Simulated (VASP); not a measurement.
Here is a VASP 6.6.1 calculation.

File INCAR:

```
  PREC = Accurate
  ENCUT = 520
  EDIFF = 1E-6
  ISMEAR = -1
  SIGMA = 0.1
  LREAL = False
  LASPH = True
  NELM = 60
  ALGO = Normal
  ISIF = 2
  LWAVE = False
  LCHARG = True
  GGA = PE
  LELF = True
  LVHAR = True
  NBANDS = 56
```

The input KPOINTS:

```
Automatic mesh
0
Gamma
  7 7 3
```

File POSCAR:

```
MnInSe2I
1.0
    0.0000000000      3.9916290000      0.0000000000
    6.5864490000     -1.9958140000      0.0000000000
    0.2215130000      0.0000000000     -9.9917020000
I In Se Mn
2 2 4 2
Direct
    0.3633600000      0.7267200000      0.9229000000
    0.6366400000      0.2732800000      0.0771000000
    0.2938500000      0.5877000000      0.3152400000
    0.7061500000      0.4123000000      0.6847600000
    0.0744200000      0.1488400000      0.7419900000
    0.9255800000      0.8511600000      0.2580100000
    0.3611000000      0.7222000000      0.5547700000
    0.6389000000      0.2778000000      0.4452300000
    0.0000000000      0.0000000000      0.5000000000
    0.0000000000      0.0000000000      0.0000000000
```

Potentials or basis: VASP PAW PBE potentials, release 64 (I, In_d, Se, Mn_pv).

Launch:

```console
$ cat potpaw_PBE.64/I/POTCAR potpaw_PBE.64/In_d/POTCAR potpaw_PBE.64/Se/POTCAR potpaw_PBE.64/Mn_pv/POTCAR > POTCAR
$ mpirun -np 1 vasp_std > vasp.out
```

Problem. What does it give for the band gap on the k mesh?

Solution. Zero (bands 45 and 46 overlap by 0.14 eV).

Problem. Predict the pressure.

Solution. -4.1 GPa.

Problem. What does it give for the largest force?

Solution. 1.857 eV/Å.

Forces in eV/Å, atoms in the order of the input:
```
I    1.063  0.000 -0.706
I   -1.063  0.000  0.706
In  -0.381  0.000  0.537
In   0.381  0.000 -0.537
Se  -0.807  0.000 -0.384
Se   0.807  0.000  0.384
Se   1.680  0.000 -0.793
Se  -1.680  0.000  0.793
Mn   0.000  0.000  0.000
Mn   0.000  0.000  0.000
```

Caveat: the cell stands under tension; spin-orbit coupling is left out, which moves the levels of the heavy elements; the run has no spin polarisation; semilocal functionals often make such compounds metallic where correlation or magnetic order opens a gap, which also shifts bond lengths; forces of over 1 eV/Å act on the atoms, so gaps and moduli don't describe the material at rest. Spin polarisation is off, so any magnetic state and its effect on volume and gap are missing.

Cost: the PBE single point behind this (10 atoms in its input) took 12 min on one MPI rank of Intel Xeon Platinum 8559C (Emerald Rapids). The host was shared, so the time is rough.
